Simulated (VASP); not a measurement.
The system is Te.

```
CELL_PARAMETERS angstrom
5.47104 0.00000 0.00000
0.00000 8.36934 0.00000
0.00000 0.00000 3.08032
ATOMIC_POSITIONS crystal
Te 0.81076 0.10693 0.23612
Te 0.68924 0.60693 0.76388
Te 0.18924 0.89307 0.23612
Te 0.31076 0.39307 0.76388
```

```yaml
Program: VASP 6.6.1
Task: relaxation of cell and atoms
Functional: r2SCAN
Potentials_or_basis: VASP PAW PBE potentials, release 64 (Te)
Cutoff: 550 eV
k_mesh: 8 × 6 × 16
Occupations: gaussian, width 0.1 eV
Spin: no spin polarisation
```

At the start: pressure 0.3 GPa; volume 35.26 Å³/atom.

How do energy, volume and symmetry change on relaxing?

Over 9 steps the energy falls by 2.1 meV/atom and the volume is 34.94 Å³/atom (-0.9 %); space group P2_12_12 (No. 18, to 0.1 Å) before and after.

The path:
| step | energy change (eV) | largest force (eV/Å) | pressure (GPa) | volume (Å³) |
| --- | --- | --- | --- | --- |
| 1 | 0.0000 | 0.0877 | 0.34 | 141.04 |
| 2 | -0.0017 | 0.0347 | -0.41 | 142.55 |
| 3 | -0.0032 | 0.0553 | -0.11 | 141.94 |
| 4 | -0.0046 | 0.0391 | -0.12 | 141.66 |
| 5 | -0.0069 | 0.0124 | -0.12 | 141.00 |
| 6 | -0.0075 | 0.0741 | -0.10 | 139.66 |
| 7 | -0.0079 | 0.0461 | -0.11 | 140.20 |
| 8 | -0.0073 | 0.0627 | 0.23 | 139.08 |
| 9 | -0.0083 | 0.0092 | 0.01 | 139.77 |

Final structure:
```
Te
1.0
     5.35283    0.00000    0.00000
     0.00000    8.43395    0.00000
     0.00000    0.00000    3.09610
Te
4
Direct
  0.80727 0.10805 0.23598
  0.69273 0.60805 0.76402
  0.19273 0.89195 0.23598
  0.30727 0.39195 0.76402
```

Caveat: the PAW data sets were made with another functional, which shifts forces and pressure a little.

Timing: the r2SCAN cell relaxation behind this (4 atoms in its input) took 45 min (wall time) on 4 MPI ranks of Intel Xeon 6975P-C (Granite Rapids). Command: `mpirun -np 4 vasp_std > vasp.out`. The host was shared with other jobs.
